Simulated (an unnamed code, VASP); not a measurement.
Ga: VASP beside the unnamed code

File INCAR:

```
ALGO = Fast
EDIFF = 1E-6
ENCUT = 520
GGA = PS
ISIF = 2
ISMEAR = 0
LASPH = True
LCHARG = True
LELF = True
LREAL = False
LVHAR = True
LWAVE = False
NBANDS = 34
NELM = 60
PREC = Accurate
SIGMA = 0.1
```

KPOINTS

```
k-points
0
Gamma
  6 6 4
```

The input POSCAR:

```
Ga
1.0
    2.2160233300     -3.7989918400      0.0000000000
    2.2160233300      3.7989918400      0.0000000000
    0.0000000000      0.0000000000      4.5555035300
Ga
4
Direct
    0.6556957200      0.3443042800      0.4154013900
    0.8443042800      0.1556957200      0.9154013900
    0.3443042800      0.6556957200      0.5845986100
    0.1556957200      0.8443042800      0.0845986100
```

Input for the unnamed code:

```yaml
crystal:
  lattice:
    - [2.21602333, -3.79899184, 0.0]
    - [2.21602333, 3.79899184, 0.0]
    - [0.0, 0.0, 4.55550353]
  atoms:
    - { symbol: Ga, position: [0.65569572, 0.34430428, 0.41540139] }
    - { symbol: Ga, position: [0.84430428, 0.15569572, 0.91540139] }
    - { symbol: Ga, position: [0.34430428, 0.65569572, 0.58459861] }
    - { symbol: Ga, position: [0.15569572, 0.84430428, 0.08459861] }
basis:
  ecutwfc: 420
kpoints:
  mp_grid: { grid: [6, 6, 4] }
hamiltonian:
  xc: pbesol
  pseudopotentials: { kind: paw, paw: { folder: soft_1 } }
scf:
  occupations: { method: gaussian, width: 0.1 }
output:
  forces: true
  stress: true
  eigenvalues: true
```

Alike in both runs: task single point; functional PBEsol; k mesh 6 × 6 × 4; occupations gaussian, width 0.1 eV; no spin polarisation.

```csv
,VASP,unnamed code
version,VASP 6.6.1,unnamed code
potentials or method,"VASP PAW PBE potentials, release 64 (Ga_d)","scalar-relativistic, plane waves, PAW"
plane-wave cutoff (eV),520,420
valence electrons in the cell,52,52
```

The unnamed code gave:

```
gap on the k mesh at the Fermi level (eV)                     : none
pressure (GPa)                                                : -0.5
traceless stress, the component that is largest in VASP (GPa) : -0.69
rms of the force components (eV/Å)                            : 0.015
```

Question: Estimate VASP's values.

Answer: gap on the k mesh at the Fermi level (eV): none; pressure (GPa): -0.5; traceless stress, the component that is largest in VASP (GPa): -0.69; rms of the force components (eV/Å): 0.012.

VASP's potentials were made for PBE, not for PBEsol, and the unnamed code warns of the same on its side. Atom by atom the forces differ by 0.003 eV/Å (rms over components). A gap of «none» marks a metal or a gap that the smearing closes.

Run times:

|  | VASP | unnamed code |
| --- | --- | --- |
| wall time | not given | 2.4 s |
| run on | 1 core | 2 threads |
| processor | Intel Xeon Platinum 8559C (Emerald Rapids) | Intel Xeon 6975P-C (Granite Rapids) |
| launch command | `mpirun -np 1 vasp_std > vasp.out` | `dft run input.yaml --threads 2 --pin off --max-ram 5120MiB --backend cpu --events-out ev --progress --plain --runs-dir out` |

Each run was timed once on a host shared with other jobs, which can slow it. A run may also have computed things that aren't shown. The unnamed code was a development build. These times show the scale of the cost.
